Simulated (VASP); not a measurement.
# Mg4Ge3N (P-3m1) in VASP: further runs

Mg4Ge3N is run at these levels: PBE; tasks: relaxation of cell and atoms.

Everything below comes from runs of VASP 6.6.1. Logs are shortened: lines on timing, memory, paths and dates and some standing lists are left out, and cuts for length are marked.

## 1. The cell of the first run

Symmetry: P-3m1, No. 164, trigonal system. Conventional cell: a = 3.700 Å, b = 3.700 Å, c = 10.950 Å, α = 90.00°, β = 90.00°, γ = 120.00°. Within 3.2 Å of Mg (site symmetry 3m) lie 3 N at 2.40 Å and 3 Ge at 2.60 Å and 4 Mg at 2.96 to 3.06 Å. Within 3.4 Å of Mg (site symmetry 3m) lie 6 Ge at 2.57 to 2.60 Å and 1 Mg at 2.96 Å. Ge (site symmetry -3m) has 6 Mg at 2.57 Å within 3.4 Å. Within 3.4 Å of Ge (site symmetry 3m) lie 6 Mg at 2.60 Å and 3 N at 3.34 Å. N (site symmetry -3m) has 6 Mg at 2.40 Å within 3.2 Å.

## 2. Relaxation of cell and atoms, PBE

INCAR reads:

```
PREC = Accurate
ENCUT = 600
EDIFF = 1E-6
ISMEAR = 0
SIGMA = 0.2
LREAL = False
LASPH = True
NELM = 100
ALGO = Normal
ISIF = 3
LWAVE = False
LCHARG = False
GGA = PE
IBRION = 2
NSW = 36
EDIFFG = -0.08
```

KPOINTS reads:

```
Automatic mesh
0
Gamma
  5 5 2
```

POSCAR reads:

```
Mg4Ge3N
1.0
    3.7000000000      0.0000000000      0.0000000000
   -1.8500000000      3.2042939900      0.0000000000
    0.0000000000      0.0000000000     10.9500000000
Mg Ge N
4 3 1
Direct
    0.6666666700      0.3333333300      0.9000000000
    0.3333333300      0.6666666700      0.1000000000
    0.6666666700      0.3333333300      0.6300000000
    0.3333333300      0.6666666700      0.3700000000
    0.0000000000      0.0000000000      0.5000000000
    0.6666666700      0.3333333300      0.2350000000
    0.3333333300      0.6666666700      0.7650000000
    0.0000000000      0.0000000000      0.0000000000
```

Potentials or basis: VASP PAW PBE potentials, release 64 (Mg, Ge_d, N).

Run with:

```
> cat potpaw_PBE.64/Mg/POTCAR potpaw_PBE.64/Ge_d/POTCAR potpaw_PBE.64/N/POTCAR > POTCAR
> mpirun -np 1 vasp_std > vasp.out
```

OUTCAR:

```text
PREC = Accurate
   ENCUT = 600
   EDIFF = 1E-6
   ISMEAR = 0
   LREAL = False
   LASPH = True
   NELM = 100
   ISIF = 3
   GGA = PE
   IBRION = 2
   NSW = 36
   EDIFFG = -0.08

 ion  position               nearest neighbor table
   1  0.667  0.333  0.900-   8 2.40   8 2.40   8 2.40   7 2.60   7 2.60   7 2.60   3 2.96   2 3.06
                             2 3.06   2 3.06
   2  0.333  0.667  0.100-   8 2.40   8 2.40   8 2.40   6 2.60   6 2.60   6 2.60   4 2.96   1 3.06
                             1 3.06   1 3.06
   3  0.667  0.333  0.630-   5 2.57   5 2.57   5 2.57   7 2.60   7 2.60   7 2.60   1 2.96   4 3.56
                             4 3.56   4 3.56
   4  0.333  0.667  0.370-   5 2.57   5 2.57   5 2.57   6 2.60   6 2.60   6 2.60   2 2.96   3 3.56
                             3 3.56   3 3.56
   5  0.000  0.000  0.500-   3 2.57   4 2.57   4 2.57   3 2.57   3 2.57   4 2.57
   6  0.667  0.333  0.235-   2 2.60   4 2.60   2 2.60   4 2.60   2 2.60   4 2.60
   7  0.333  0.667  0.765-   1 2.60   3 2.60   1 2.60   3 2.60   1 2.60   3 2.60
   8  0.000  0.000  0.000-   1 2.40   2 2.40   2 2.40   1 2.40   1 2.40   2 2.40

  LATTYP: Found a hexagonal cell.
 ALAT       =     3.7000000000
 C/A-ratio  =     2.9594594595

  Lattice vectors:

 A1 = (   3.7000000000,   0.0000000000,   0.0000000000)
 A2 = (  -1.8500000000,   3.2042939900,   0.0000000000)
 A3 = (   0.0000000000,   0.0000000000,  10.9500000000)

Analysis of symmetry for initial positions (statically):
=====================================================================
 Subroutine PRICEL returns:
 Original cell was already a primitive cell.

 Routine SETGRP: Setting up the symmetry group for a
 hexagonal supercell.

 Subroutine GETGRP returns: Found 12 space group operations
 (whereof 12 operations were pure point group operations)
 out of a pool of 24 trial point group operations.

The static configuration has the point symmetry D_3d.

Analysis of symmetry for dynamics (positions and initial velocities):
=====================================================================
 Subroutine PRICEL returns:
 Original cell was already a primitive cell.

 Routine SETGRP: Setting up the symmetry group for a
 hexagonal supercell.

 Subroutine GETGRP returns: Found 12 space group operations
 (whereof 12 operations were pure point group operations)
 out of a pool of 24 trial point group operations.

The dynamic configuration has the point symmetry D_3d.

 Subroutine INISYM returns: Found 12 space group operations
 (whereof 12 operations are pure point group operations),
 and found     1 'primitive' translations

----------------------------------------------------------------------------------------

                                     Primitive cell

  volume of cell :     129.8220

  direct lattice vectors                    reciprocal lattice vectors
     3.700000000  0.000000000  0.000000000     0.270270270  0.156040613  0.000000000
    -1.850000000  3.204293990  0.000000000     0.000000000  0.312081227  0.000000000
     0.000000000  0.000000000 10.950000000     0.000000000  0.000000000  0.091324201

  length of vectors
     3.700000000  3.699999997 10.950000000     0.312081227  0.312081227  0.091324201

  position of ions in fractional coordinates (direct lattice)
     0.666666670  0.333333330  0.900000000
     0.333333330  0.666666670  0.100000000
     0.666666670  0.333333330  0.630000000
     0.333333330  0.666666670  0.370000000
     0.000000000  0.000000000  0.500000000
     0.666666670  0.333333330  0.235000000
     0.333333330  0.666666670  0.765000000
     0.000000000  0.000000000  0.000000000

  ion indices of the primitive-cell ions
   primitive index   ion index
                 1           1
                 2           2
                 3           3
                 4           4
                 5           5
                 6           6
                 7           7
                 8           8

----------------------------------------------------------------------------------------

 KPOINTS: Automatic mesh

Automatic generation of k-mesh.
 Grid dimensions read from file:
 generate k-points for:    5    5    2

 Generating k-lattice:

  Cartesian coordinates                     Fractional coordinates (reciprocal lattice)
     0.054054054  0.031208123  0.000000000     0.200000000  0.000000000  0.000000000
     0.000000000  0.062416245  0.000000000     0.000000000  0.200000000  0.000000000
     0.000000000  0.000000000  0.045662100     0.000000000  0.000000000  0.500000000

  Length of vectors
     0.062416245  0.062416245  0.045662100

  Shift w.r.t. Gamma in fractional coordinates (k-lattice)
     0.000000000  0.000000000  0.000000000

 Subroutine IBZKPT returns following result:
 ===========================================

 Found     10 irreducible k-points:

 Following reciprocal coordinates:
            Coordinates               Weight
  0.000000  0.000000  0.000000      1.000000
[... 47 lines left out ...]
     AMIX_MAG =   1.60;   BMIX_MAG =  1.00
  volume/ion in A,a.u.               =      16.23       109.51
  Fermi-wavevector in a.u.,A,eV,Ry     =   1.229550  2.323513 20.569208  1.511794
  Thomas-Fermi vector in A             =   2.364433
   LORBIT       =      0    0 simple, 1 ext, 2 COOP (PROOUT), +10 PAW based schemes
   GGA     = PE    functional components
   LHFCALC =     F    Hartree Fock is set to
   AEXX    =    0.0000 exact exchange contribution
   IVDW    =     0    specifies the selected vdW correction
   LEPSILON=     F    determine dielectric tensor
   LRPA    =     F    only Hartree local field effects (RPA)
 conjugate gradient relaxation of ions
 non-spin polarized calculation
 Gauss-broadening in eV      SIGMA  =   0.20
  energy-cutoff  :      600.00
  volume of cell :      129.82
 maximum number of plane-waves:      4376
 NGX is ok and might be reduce to    30

--------------------------------------- Ionic step        1  -------------------------------------------

 number of electron      54.9999995 magnetization

 Free energy of the ion-electron system (eV)
  ---------------------------------------------------
  ext. energy  EPLUGINS =         0.00000000
  ---------------------------------------------------
  free energy    TOTEN  =       -25.70884908 eV

  energy without entropy =      -25.65790379  energy(sigma->0) =      -25.68337643

------------------------ aborting loop because EDIFF is reached ----------------------------------------

  FORCE on cell =-STRESS in cart. coord.  units (eV):
  Direction    XX          YY          ZZ          XY          YZ          ZX
  --------------------------------------------------------------------------------------
  -------------------------------------------------------------------------------------
  Total        7.4452233      7.4452233     11.2305280      0.0000000      0.0000000      0.0000000
  in kB       91.8840459     91.8840457    138.5997859      0.0000000      0.0000000      0.0000000
  external PRESSURE =     107.4559592 kB  Pullay stress =       0.0000000 kB
[... 107 lines left out ...]
  FREE ENERGIE OF THE ION-ELECTRON SYSTEM (eV)
  ---------------------------------------------------
  free  energy   TOTEN  =       -26.6675450610 eV

  energy  without entropy=      -26.5875220980  energy(sigma->0) =      -26.62753358

 E-fermi :   4.0352     XC(G=0):  -9.7777

 val. band max:        3.9143692823   @ k =   0.0000   0.0000   0.0000
 cond. band min:       4.0380959623   @ k =   0.4000   0.2000   0.0000
 fundamental gap:      0.1237266800
 Fermi energy:         4.0351974114

 k-point     1 :       0.0000    0.0000    0.0000
  band No.  band energies     occupation
      1     -20.4597      2.00000
      2     -20.4597      2.00000
      3     -20.3535      2.00000
      4     -20.3535      2.00000
      5     -20.3388      2.00000
      6     -20.2435      2.00000
[... 349 lines left out ...]
     32       5.9613      0.00000
     33       6.8661      0.00000

 E-fermi :   4.2918     XC(G=0):  -9.9899

 val. band max:        4.2838531348   @ k =   0.4000   0.2000   0.0000
 cond. band min:       4.3590882371   @ k =   0.4000   0.2000   0.5000
 fundamental gap:      0.0752351024
 Fermi energy:         4.2917532080

 k-point     1 :       0.0000    0.0000    0.0000
  band No.  band energies     occupation
      1     -20.1285      2.00000
      2     -20.1285      2.00000
      3     -20.0187      2.00000
      4     -20.0187      2.00000
      5     -20.0080      2.00000
      6     -19.9129      2.00000
[... 349 lines left out ...]
     32       6.3666      0.00000
     33       7.2883      0.00000

[... ionic steps 4 to 26 ...]

--------------------------------------- Ionic step       27  -------------------------------------------

 number of electron      55.0000025 magnetization

------------------------ aborting loop because EDIFF is reached ----------------------------------------

  FORCE on cell =-STRESS in cart. coord.  units (eV):
  Direction    XX          YY          ZZ          XY          YZ          ZX
  --------------------------------------------------------------------------------------
  -------------------------------------------------------------------------------------
  Total        0.0953269      0.0953269     -0.4951418      0.0000000      0.0000000     -0.0000000
  in kB        1.0906204      1.0906204     -5.6648394      0.0000000      0.0000000     -0.0000000
  external PRESSURE =      -1.1611995 kB  Pullay stress =       0.0000000 kB
[... 69 lines left out ...]
  energy  without entropy=      -29.7077327051  energy(sigma->0) =      -29.74273766

--------------------------------------- Ionic step       29  -------------------------------------------

 number of electron      55.0000023 magnetization

 Free energy of the ion-electron system (eV)
  ---------------------------------------------------
  ext. energy  EPLUGINS =         0.00000000
  ---------------------------------------------------
  free energy    TOTEN  =       -29.78068985 eV

  energy without entropy =      -29.71026646  energy(sigma->0) =      -29.74547815

 E-fermi :   4.2863     XC(G=0): -10.0447

 val. band max:        4.2763418937   @ k =   0.4000   0.2000   0.0000
 cond. band min:       4.3536902111   @ k =   0.4000   0.2000   0.5000
 fundamental gap:      0.0773483174
 Fermi energy:         4.2862559643

 k-point     1 :       0.0000    0.0000    0.0000
  band No.  band energies     occupation
      1     -19.9683      2.00000
      2     -19.9683      2.00000
      3     -19.8688      2.00000
      4     -19.8688      2.00000
      5     -19.8688      2.00000
      6     -19.8688      2.00000
[... 384 lines left out ...]
  FREE ENERGIE OF THE ION-ELECTRON SYSTEM (eV)
  ---------------------------------------------------
  free  energy   TOTEN  =       -29.7806898543 eV

  energy  without entropy=      -29.7102664551  energy(sigma->0) =      -29.74547815

 reached required accuracy - stopping structural energy minimisation
```

It took 23 min on 1 thread of Intel Xeon Platinum 8259CL at 2.50GHz (Skylake/Cascade Lake), shared host; peak memory 0.32 GiB.

Results:

- Free energy: -29.7807 eV
- Relaxed volume: 17.48 Å³/atom
- Relaxed cell: a = 3.229 Å, b = 3.229 Å, c = 15.486 Å, α = 90.00°, β = 90.00°, γ = 120.00°
- Space group after relaxing (to 0.1 Å): P-3m1 (No. 164)
- Energy gained by relaxing: 509.0 meV/atom
- Ionic steps: 29
- Pressure after relaxing: 0.0 GPa
- Largest force after relaxing: 0.043 eV/Å
- Band gap on the k mesh: zero (an odd number of electrons rules out a gap without spin polarisation)

Forces in eV/Å, atoms in the order of the input:
```
Mg   0.000  0.000 -0.043
Mg   0.000  0.000  0.043
Mg   0.000  0.000 -0.016
Mg   0.000  0.000  0.016
Ge   0.000  0.000  0.000
Ge   0.000  0.000 -0.038
Ge   0.000  0.000  0.038
N    0.000  0.000  0.000
```

The path:
```tsv
step	energy change (eV)	largest force (eV/Å)	pressure (GPa)	volume (Å³)
1	0.0000	2.3496	10.75	129.82
2	-0.9558	0.9557	-1.35	151.34
3	-0.9587	0.9019	-1.77	152.65
4	-1.1634	0.6046	-1.11	150.39
5	-1.6463	0.7115	1.69	143.27
6	0.1549	6.2400	17.20	127.66
7	-1.6387	1.3775	2.83	141.53
8	-1.7162	1.5205	2.89	141.37
9	-1.9183	2.0195	3.36	140.76
10	-2.1864	3.2890	4.96	138.93
11	-0.9813	7.2570	13.85	133.06
12	-2.1263	3.9390	5.99	138.20
13	-2.3604	4.0314	5.45	139.01
14	-2.7812	4.3128	4.50	140.97
15	-2.8013	4.4062	4.45	141.60
16	-3.1129	3.6955	2.76	143.21
17	-3.6826	1.6696	-1.53	148.10
18	-3.4185	1.1741	-7.39	158.22
19	-3.7780	0.5634	-4.23	151.96
20	-3.7836	0.5896	-3.75	151.20
21	-3.8638	0.5590	-3.00	148.72
22	-4.0015	0.4449	-0.44	141.44
23	-4.0113	0.3958	0.68	138.86
24	-4.0260	0.3194	0.51	139.11
25	-4.0462	0.2332	-0.03	139.84
26	-4.0553	0.2004	-0.03	139.89
27	-4.0687	0.1040	-0.12	140.04
28	-4.0689	0.0903	-0.08	140.06
29	-4.0718	0.0431	0.03	139.84
```

Final structure:
```
Mg Ge N
1.0
     3.22909    0.00000    0.00000
    -1.61454    2.79647    0.00000
     0.00000    0.00000   15.48551
Mg Ge N
4 3 1
Direct
  0.66667 0.33333 0.93366
  0.33333 0.66667 0.06634
  0.66667 0.33333 0.63954
  0.33333 0.66667 0.36046
  0.00000 0.00000 0.50000
  0.66667 0.33333 0.22240
  0.33333 0.66667 0.77760
  0.00000 0.00000 0.00000
```

Levels at points of the mesh, in eV from the Fermi level:
```csv
k point,band 26,band 27,band 28,band 29,band 30,band 31
"(0.00, 0.00, 0.00)",0.34,3.84,4.33,5.64,5.64,5.95
"(0.00, 0.00, 0.50)",1.41,2.36,5.64,5.64,5.69,5.97
```

Caveat: the k points lie up to 0.45 Å⁻¹ apart in the final cell, too coarse for converged energies and pressures of a metal; a cell axis changed by over 15 % at a fixed basis, so the end point is rough; an odd number of electrons without spin polarisation forces a metal; a magnetic or distorted state may lie lower; the relaxation stopped at a loose force limit of 0.08 eV/Å, so its end isn't a converged minimum.

## 3. Relaxation of cell and atoms, PBE

This run uses another cell than the first one, of 17.93 Å³/atom.

INCAR reads:

```
SYSTEM = Mg4Ge3N
ALGO = Normal
EDIFF = 1E-6
EDIFFG = -0.01
ENCUT = 600
GGA = PE
IBRION = 2
ISIF = 3
ISMEAR = 0
LASPH = .TRUE.
LCHARG = .FALSE.
LREAL = .FALSE.
LWAVE = .FALSE.
NELM = 60
NSW = 100
PREC = Accurate
SIGMA = 0.1
```

KPOINTS reads:

```
k-points
0
G
  12 12 2
  0 0 0
```

POSCAR reads:

```
Mg4Ge3N
1.0
    3.2639810545      0.0000000000      0.0000000000
   -1.6319905272      2.8266905106      0.0000000000
    0.0000000000      0.0000000000     15.5475169092
Mg Ge N
4 3 1
Direct
    0.3333333333      0.6666666667      0.9327400909
    0.3333333333      0.6666666667      0.3644976012
    0.6666666667      0.3333333333      0.0672599091
    0.6666666667      0.3333333333      0.6355023988
    0.0000000000      0.0000000000      0.5000000000
    0.0000000000      0.0000000000      0.2249228730
    0.0000000000      0.0000000000      0.7750771270
    0.0000000000      0.0000000000      0.0000000000
```

Potentials or basis: VASP PAW PBE potentials, release 64 (Mg, Ge_d, N).

Run with:

```
> cat potpaw_PBE.64/Mg/POTCAR potpaw_PBE.64/Ge_d/POTCAR potpaw_PBE.64/N/POTCAR > POTCAR
> mpirun -np 1 vasp_std > vasp.out
```

Wall time 55 min (1 thread of Oxide Virtual Turin-like, shared host); peak memory 0.42 GiB.

Results (log left out):

| Item | Value |
| --- | --- |
| Free energy | -29.6383 eV |
| Relaxed volume | 17.74 Å³/atom |
| Relaxed cell | a = 3.198 Å, b = 3.198 Å, c = 16.026 Å, α = 90.00°, β = 90.00°, γ = 120.00° |
| Space group after relaxing (to 0.1 Å) | P-3m1 (No. 164) |
| Energy gained by relaxing | 8.7 meV/atom |
| Ionic steps | 16 |
| Pressure after relaxing | 0.0 GPa |
| Largest force after relaxing | 0.007 eV/Å |
| Band gap on the k mesh | zero (an odd number of electrons rules out a gap without spin polarisation) |

Forces on the atoms (eV/Å):
```
Mg   0.000  0.000 -0.007
Mg   0.000  0.000 -0.002
Mg   0.000  0.000  0.007
Mg   0.000  0.000  0.002
Ge   0.000  0.000  0.000
Ge   0.000  0.000 -0.003
Ge   0.000  0.000  0.003
N    0.000  0.000  0.000
```

The path:
| step | energy change (eV) | largest force (eV/Å) | pressure (GPa) | volume (Å³) |
| --- | --- | --- | --- | --- |
| 1 | 0.0000 | 0.1988 | -0.78 | 143.45 |
| 2 | -0.0479 | 0.1238 | 0.02 | 141.61 |
| 3 | -0.0576 | 0.1021 | 0.60 | 140.30 |
| 4 | -0.0577 | 0.1018 | 0.56 | 140.37 |
| 5 | -0.0626 | 0.0879 | 0.02 | 141.58 |
| 6 | -0.0633 | 0.0820 | -0.22 | 142.22 |
| 7 | -0.0651 | 0.0619 | -0.08 | 142.03 |
| 8 | -0.0653 | 0.0852 | 0.02 | 141.93 |
| 9 | -0.0669 | 0.0671 | 0.15 | 141.84 |
| 10 | -0.0684 | 0.0416 | 0.08 | 141.71 |
| 11 | -0.0690 | 0.0086 | 0.19 | 141.46 |
| 12 | -0.0691 | 0.0077 | 0.19 | 141.54 |
| 13 | -0.0687 | 0.0522 | -0.25 | 142.47 |
| 14 | -0.0693 | 0.0136 | 0.00 | 141.87 |
| 15 | -0.0693 | 0.0132 | 0.04 | 141.86 |
| 16 | -0.0693 | 0.0072 | -0.01 | 141.95 |

Final structure:
```yaml
crystal:
  lattice:
    - [3.19804, 0.00000, 0.00000]
    - [-1.59902, 2.76959, 0.00000]
    - [0.00000, 0.00000, 16.02587]
  atoms:
    - { symbol: Mg, position: [0.33333, 0.66667, 0.93448] }
    - { symbol: Mg, position: [0.33333, 0.66667, 0.36037] }
    - { symbol: Mg, position: [0.66667, 0.33333, 0.06552] }
    - { symbol: Mg, position: [0.66667, 0.33333, 0.63963] }
    - { symbol: Ge, position: [0.00000, 0.00000, 0.50000] }
    - { symbol: Ge, position: [0.00000, 0.00000, 0.22165] }
    - { symbol: Ge, position: [0.00000, 0.00000, 0.77836] }
    - { symbol: N, position: [0.00000, 0.00000, 0.00000] }
```

Levels at points of the mesh, in eV from the Fermi level:
```tsv
k point	band 26	band 27	band 28	band 29	band 30	band 31
(0.00, 0.00, 0.00)	-0.67	2.68	3.26	5.64	5.64	5.89
(0.50, 0.00, 0.00)	-1.60	-1.22	-0.15	0.47	1.36	2.11
(0.00, 0.00, 0.50)	0.40	1.28	4.65	5.28	5.63	5.63
(0.50, 0.00, 0.50)	-1.60	-0.54	-0.13	0.04	0.90	2.73
```

Caveat: an odd number of electrons without spin polarisation forces a metal; a magnetic or distorted state may lie lower.

The gap in the log of VASP goes by the Fermi energy; the results here count the filled bands.